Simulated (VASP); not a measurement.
# InGa3N4 (P-4m2) in VASP: single point with PBE

Aim: the single point of InGa3N4 with PBE.

Program: VASP 6.6.1. These are calculated values, not measurements. Logs are shortened: lines on timing, memory, paths and dates and some standing lists are left out, and cuts for length are marked.

### Step 1. The cell of the first run

It takes space group P-4m2 (No. 115, tetragonal). The conventional cell has a = 3.294 Å, b = 3.294 Å, c = 9.398 Å, α = 90.00°, β = 90.00°, γ = 90.00°. In (site symmetry -4m2) has 4 N at 2.15 Å within 2.8 Å. Within 2.6 Å of Ga (site symmetry 2mm) lie 4 N at 1.98 to 1.99 Å. Ga (site symmetry -4m2) has 4 N at 1.98 Å within 2.6 Å. N (site symmetry 2mm) has 2 Ga at 1.98 Å and 2 In at 2.15 Å within 2.6 Å. Within 2.6 Å of N (site symmetry 2mm) lie 4 Ga at 1.98 to 1.99 Å.

### Step 2. Single point, PBE

Contents of INCAR:

```
SYSTEM = InGa3N4
PREC = Accurate
ENCUT = 520
EDIFF = 1E-6
ISMEAR = 0
SIGMA = 0.02
LREAL = .False.
LASPH = .True.
NELM = 80
ALGO = Normal
ISIF = 2
LWAVE = .False.
LCHARG = .False.
GGA = PE
NBANDS = 46
```

Contents of KPOINTS:

```
regular mesh
0
Gamma
  8 8 4
  0 0 0
```

Contents of POSCAR:

```
InGa3N4
1.0
    3.2941060359      0.0000000000      0.0000000000
    0.0000000000      3.2941060359      0.0000000000
    0.0000000000      0.0000000000      9.3975081018
In Ga N
1 3 4
Direct
    0.0000000000      0.0000000000      0.0000000000
    0.5000000000      0.5000000000      0.2640547275
    0.0000000000      0.0000000000      0.5000000000
    0.5000000000      0.5000000000      0.7359452725
    0.5000000000      0.0000000000      0.1474251070
    0.0000000000      0.5000000000      0.3821529655
    0.5000000000      0.0000000000      0.6178470345
    0.0000000000      0.5000000000      0.8525748930
```

Potentials or basis: VASP PAW PBE potentials, release 64 (In_d, Ga_d, N).

On the command line:

```console
cat potpaw_PBE.64/In_d/POTCAR potpaw_PBE.64/Ga_d/POTCAR potpaw_PBE.64/N/POTCAR > POTCAR
mpirun -np 1 vasp_std > vasp.out
```

OUTCAR:

```text
SYSTEM = InGa3N4
   PREC = Accurate
   ENCUT = 520
   EDIFF = 1E-6
   ISMEAR = 0
   LREAL = .False.
   LASPH = .True.
   NELM = 80
   ISIF = 2
   GGA = PE

 ion  position               nearest neighbor table
   1  0.000  0.000  0.000-   5 2.15   8 2.15   8 2.15   5 2.15   2 3.40   4 3.40   2 3.40   2 3.40
                             4 3.40   4 3.40   2 3.40   4 3.40
   2  0.500  0.500  0.264-   5 1.98   5 1.98   6 1.99   6 1.99   1 3.40   1 3.40   1 3.40   1 3.40

   3  0.000  0.000  0.500-   6 1.98   7 1.98   6 1.98   7 1.98
   4  0.500  0.500  0.736-   8 1.98   8 1.98   7 1.99   7 1.99   1 3.40   1 3.40   1 3.40   1 3.40

   5  0.500  0.000  0.147-   2 1.98   2 1.98   1 2.15   1 2.15
   6  0.000  0.500  0.382-   3 1.98   3 1.98   2 1.99   2 1.99
   7  0.500  0.000  0.618-   3 1.98   3 1.98   4 1.99   4 1.99
   8  0.000  0.500  0.853-   4 1.98   4 1.98   1 2.15   1 2.15

  LATTYP: Found a simple tetragonal cell.
 ALAT       =     3.2941060359
 C/A-ratio  =     2.8528250152

  Lattice vectors:

 A1 = (   3.2941060359,   0.0000000000,   0.0000000000)
 A2 = (   0.0000000000,   3.2941060359,   0.0000000000)
 A3 = (   0.0000000000,   0.0000000000,   9.3975081018)

Analysis of symmetry for initial positions (statically):
=====================================================================
 Subroutine PRICEL returns:
 Original cell was already a primitive cell.

 Routine SETGRP: Setting up the symmetry group for a
 simple tetragonal supercell.

 Subroutine GETGRP returns: Found  8 space group operations
 (whereof  8 operations were pure point group operations)
 out of a pool of 16 trial point group operations.

The static configuration has the point symmetry D_2d.

Analysis of symmetry for dynamics (positions and initial velocities):
=====================================================================
 Subroutine PRICEL returns:
 Original cell was already a primitive cell.

 Routine SETGRP: Setting up the symmetry group for a
 simple tetragonal supercell.

 Subroutine GETGRP returns: Found  8 space group operations
 (whereof  8 operations were pure point group operations)
 out of a pool of 16 trial point group operations.

The dynamic configuration has the point symmetry D_2d.

 Subroutine INISYM returns: Found  8 space group operations
 (whereof  8 operations are pure point group operations),
 and found     1 'primitive' translations

----------------------------------------------------------------------------------------

                                     Primitive cell

  volume of cell :     101.9736

  direct lattice vectors                    reciprocal lattice vectors
     3.294106036  0.000000000  0.000000000     0.303572499  0.000000000  0.000000000
     0.000000000  3.294106036  0.000000000     0.000000000  0.303572499  0.000000000
     0.000000000  0.000000000  9.397508102     0.000000000  0.000000000  0.106411188

  length of vectors
     3.294106036  3.294106036  9.397508102     0.303572499  0.303572499  0.106411188

  position of ions in fractional coordinates (direct lattice)
     0.000000000  0.000000000  0.000000000
     0.500000000  0.500000000  0.264054728
     0.000000000  0.000000000  0.500000000
     0.500000000  0.500000000  0.735945272
     0.500000000  0.000000000  0.147425107
     0.000000000  0.500000000  0.382152965
     0.500000000  0.000000000  0.617847035
     0.000000000  0.500000000  0.852574893

  ion indices of the primitive-cell ions
   primitive index   ion index
                 1           1
                 2           2
                 3           3
                 4           4
                 5           5
                 6           6
                 7           7
                 8           8

----------------------------------------------------------------------------------------

 KPOINTS: regular mesh

Automatic generation of k-mesh.
 Grid dimensions read from file:
 generate k-points for:    8    8    4

 Generating k-lattice:

  Cartesian coordinates                     Fractional coordinates (reciprocal lattice)
     0.037946562  0.000000000  0.000000000     0.125000000  0.000000000  0.000000000
     0.000000000  0.037946562  0.000000000     0.000000000  0.125000000  0.000000000
     0.000000000  0.000000000  0.026602797     0.000000000  0.000000000  0.250000000

  Length of vectors
     0.037946562  0.037946562  0.026602797

  Shift w.r.t. Gamma in fractional coordinates (k-lattice)
     0.000000000  0.000000000  0.000000000

 Subroutine IBZKPT returns following result:
 ===========================================

 Found     45 irreducible k-points:

 Following reciprocal coordinates:
            Coordinates               Weight
  0.000000  0.000000  0.000000      1.000000
  0.125000  0.000000  0.000000      4.000000
  0.250000  0.000000  0.000000      4.000000
  0.375000  0.000000  0.000000      4.000000
  0.500000  0.000000  0.000000      2.000000
  0.125000  0.125000  0.000000      4.000000
[... 16 lines left out ...]
  0.375000  0.125000  0.250000     16.000000
  0.500000  0.125000  0.250000      8.000000
 [... further k-points ...]
   k-points           NKPTS =     45   k-points in BZ     NKDIM =     45   number of bands    NBANDS=     46
   number of dos      NEDOS =    301   number of ions     NIONS =      8
   total plane-waves  NPLWV =  40320
   dimension x,y,z NGX =    24 NGY =   24 NGZ =   70
   dimension x,y,z NGXF=    48 NGYF=   48 NGZF=  140
   ions per type =               1   3   4
   NGX,Y,Z   is equivalent  to a cutoff of  12.11, 12.11, 12.38 a.u.
   NGXF,Y,Z  is equivalent  to a cutoff of  24.22, 24.22, 24.77 a.u.
 SYSTEM =  InGa3N4
   PREC   = accura    normal or accurate (medium, high low for compatibility)
   ISTART =      0    job   : 0-new  1-cont  2-samecut
   ICHARG =      2    charge: 1-file 2-atom 10-const
   ISPIN  =      1    spin polarized calculation?
   LNONCOLLINEAR =      F non collinear calculations
   LSORBIT =      F    spin-orbit coupling
   LASPH  =      T    aspherical Exc in radial PAW
   ENCUT  =  520.0 eV  38.22 Ry    6.18 a.u.   6.12  6.12 17.47*2*pi/ulx,y,z
   NELM   =     80;   NELMIN=  2; NELMDL= -5     # of ELM steps
   EDIFF  = 0.1E-05   stopping-criterion for ELM
   LREAL  =      F    real-space projection
   EDIFFG = 0.1E-04   stopping-criterion for IOM
   NSW    =      0    number of steps for IOM
   IBRION =     -1    ionic relax: 0-MD 1-quasi-New 2-CG
   NFREE  =      0    steps in history (QN), initial steepest desc. (CG)
   ISIF   =      2    stress and relaxation
   ISYM   =      2    0-nonsym 1-usesym 2-fastsym
   POTIM  = 0.5000    time-step for ionic-motion
   TEBEG  =    0.0;   TEEND  =   0.0 temperature during run
   PSTRESS=    0.0 pullay stress
   NELECT =      72.0000    total number of electrons
   NUPDOWN=      -1.0000    fix difference up-down
   EMIN   =  10.00;   EMAX   =-10.00  energy-range for DOS
   EFERMI =   0.00;   METHOD = LEGACY
   ISMEAR =     0;   SIGMA  =   0.02  broadening in eV -4-tet -1-fermi 0-gaus
   EFERMI_NEDOS =   21; number of points for ismear=-14 and -15
   IALGO  =     38    algorithm
   IMIX   =      4    mixing-type and parameters
     AMIX     =   0.40;   BMIX     =  1.00
     AMIX_MAG =   1.60;   BMIX_MAG =  1.00
  volume/ion in A,a.u.               =      12.75        86.02
  Fermi-wavevector in a.u.,A,eV,Ry     =   1.457772  2.754790 28.913744  2.125100
  Thomas-Fermi vector in A             =   2.574535
   LORBIT       =      0    0 simple, 1 ext, 2 COOP (PROOUT), +10 PAW based schemes
   GGA     = PE    functional components
   LHFCALC =     F    Hartree Fock is set to
   AEXX    =    0.0000 exact exchange contribution
   IVDW    =     0    specifies the selected vdW correction
   LEPSILON=     F    determine dielectric tensor
   LRPA    =     F    only Hartree local field effects (RPA)
 non-spin polarized calculation
 Gauss-broadening in eV      SIGMA  =   0.02
  energy-cutoff  :      520.00
  volume of cell :      101.97
 maximum number of plane-waves:      2792
   NGX = 13   NGY = 13   NGZ = 35

 number of electron      72.0000052 magnetization

 Free energy of the ion-electron system (eV)
  ---------------------------------------------------
  ext. energy  EPLUGINS =         0.00000000
  ---------------------------------------------------
  free energy    TOTEN  =       -46.87112289 eV

  energy without entropy =      -46.87112289  energy(sigma->0) =      -46.87112289

 E-fermi :   5.5994     XC(G=0): -11.2682

 val. band max:        5.4867352832   @ k =   0.0000   0.0000   0.0000
 cond. band min:       6.2228069706   @ k =   0.0000   0.0000   0.0000
 fundamental gap:      0.7360716875
 Fermi energy:         5.5993871963

 k-point     1 :       0.0000    0.0000    0.0000
  band No.  band energies     occupation
      1      -9.9861      2.00000
      2      -9.5850      2.00000
      3      -9.3414      2.00000
      4      -9.3021      2.00000
      5      -8.0595      2.00000
      6      -8.0328      2.00000
[... 38 lines left out ...]
     45      15.3059      0.00000
     46      15.3625      0.00000

 k-point     2 :       0.1250    0.0000    0.0000
  band No.  band energies     occupation
      1      -9.8984      2.00000
      2      -9.5609      2.00000
      3      -9.3371      2.00000
      4      -9.2980      2.00000
      5      -8.0411      2.00000
      6      -8.0230      2.00000
[... 38 lines left out ...]
     45      15.1804      0.00000
     46      15.4891      0.00000

 k-point     3 :       0.2500    0.0000    0.0000
  band No.  band energies     occupation
      1      -9.6932      2.00000
      2      -9.5157      2.00000
      3      -9.3393      2.00000
      4      -9.2916      2.00000
      5      -8.0056      2.00000
      6      -7.9970      2.00000
[... 38 lines left out ...]
     45      14.5729      0.00000
     46      15.4869      0.00000

 k-point     4 :       0.3750    0.0000    0.0000
  band No.  band energies     occupation
      1      -9.5316      2.00000
      2      -9.4635      2.00000
      3      -9.3489      2.00000
      4      -9.2966      2.00000
      5      -7.9797      2.00000
      6      -7.9668      2.00000
[... 920 lines left out ...]
     45      14.3085      0.00000
     46      14.7494      0.00000

 k-point    23 :       0.3750    0.1250    0.2500
  band No.  band energies     occupation
      1      -9.5051      2.00000
      2      -9.4231      2.00000
      3      -9.3430      2.00000
      4      -9.2918      2.00000
      5      -7.9627      2.00000
      6      -7.9606      2.00000
[... 38 lines left out ...]
     45      14.2714      0.00000
     46      15.0251      0.00000

 k-point    24 :       0.5000    0.1250    0.2500
  band No.  band energies     occupation
      1      -9.4912      2.00000
      2      -9.3554      2.00000
      3      -9.3511      2.00000
      4      -9.3092      2.00000
      5      -7.9651      2.00000
      6      -7.9489      2.00000
[... 38 lines left out ...]
     45      14.0889      0.00000
     46      14.7490      0.00000

 [... further k-points ...]

------------------------ aborting loop because EDIFF is reached ----------------------------------------

  FORCE on cell =-STRESS in cart. coord.  units (eV):
  Direction    XX          YY          ZZ          XY          YZ          ZX
  --------------------------------------------------------------------------------------
  -------------------------------------------------------------------------------------
  Total        0.1064404      0.1064404      0.1229478      0.0000000      0.0000000      0.0000000
  in kB        1.6723577      1.6723577      1.9317163      0.0000000      0.0000000      0.0000000
  external PRESSURE =       1.7588105 kB  Pullay stress =       0.0000000 kB

 VOLUME and BASIS-vectors are now :
 -----------------------------------------------------------------------------
  energy-cutoff  :      520.00
  volume of cell :      101.97
      direct lattice vectors                 reciprocal lattice vectors
     3.294106036  0.000000000  0.000000000     0.303572499  0.000000000  0.000000000
     0.000000000  3.294106036  0.000000000     0.000000000  0.303572499  0.000000000
     0.000000000  0.000000000  9.397508102     0.000000000  0.000000000  0.106411188

 POSITION                                       TOTAL-FORCE (eV/Angst)
 -----------------------------------------------------------------------------------
      0.00000      0.00000      0.00000        -0.000000     -0.000000      0.000000
      1.64705      1.64705      2.48146         0.000000      0.000000     -0.002305
      0.00000      0.00000      4.69875        -0.000000     -0.000000      0.000000
      1.64705      1.64705      6.91605        -0.000000     -0.000000      0.002305
      1.64705      0.00000      1.38543        -0.000000     -0.000000      0.009137
      0.00000      1.64705      3.59129        -0.000000     -0.000000      0.001468
      1.64705      0.00000      5.80622         0.000000     -0.000000     -0.001468
      0.00000      1.64705      8.01208        -0.000000     -0.000000     -0.009137
 -----------------------------------------------------------------------------------
    total drift:                                0.000000     -0.000000      0.000000

  FREE ENERGIE OF THE ION-ELECTRON SYSTEM (eV)
  ---------------------------------------------------
  free  energy   TOTEN  =       -46.8711228928 eV

  energy  without entropy=      -46.8711228928  energy(sigma->0) =      -46.87112289
```

Wall time 9.7 min (1 thread of AMD EPYC, shared host); peak memory 0.28 GiB.

What came out:

```
Free energy            : -46.8711 eV
Pressure               : 0.2 GPa
Largest force          : 0.009 eV/Å
Band gap on the k mesh : 0.74 eV
```

Forces on the atoms (eV/Å):
```
In   0.000  0.000  0.000
Ga   0.000  0.000 -0.002
Ga   0.000  0.000  0.000
Ga   0.000  0.000  0.002
N    0.000  0.000  0.009
N    0.000  0.000  0.001
N    0.000  0.000 -0.001
N    0.000  0.000 -0.009
```

Levels at points of the mesh, in eV from the valence-band top:
```csv
k point,band 34,band 35,band 36,band 37,band 38,band 39
"(0.00, 0.00, 0.00)",-0.20,0.00,0.00,0.74,3.24,3.88
"(0.50, 0.00, 0.00)",-0.98,-0.94,-0.39,3.59,3.78,5.48
"(0.50, 0.50, 0.00)",-2.53,-2.53,-2.33,3.12,3.12,5.89
"(0.00, 0.00, 0.50)",-0.64,-0.26,-0.26,2.13,2.55,3.61
"(0.50, 0.00, 0.50)",-1.21,-1.19,-0.40,4.13,4.26,4.86
"(0.50, 0.50, 0.50)",-2.93,-2.86,-2.71,4.03,4.03,4.53
```

Caveat: semilocal functionals underestimate gaps, and a narrow one can read as zero; spin-orbit coupling is left out, which moves the levels of the heavy elements.
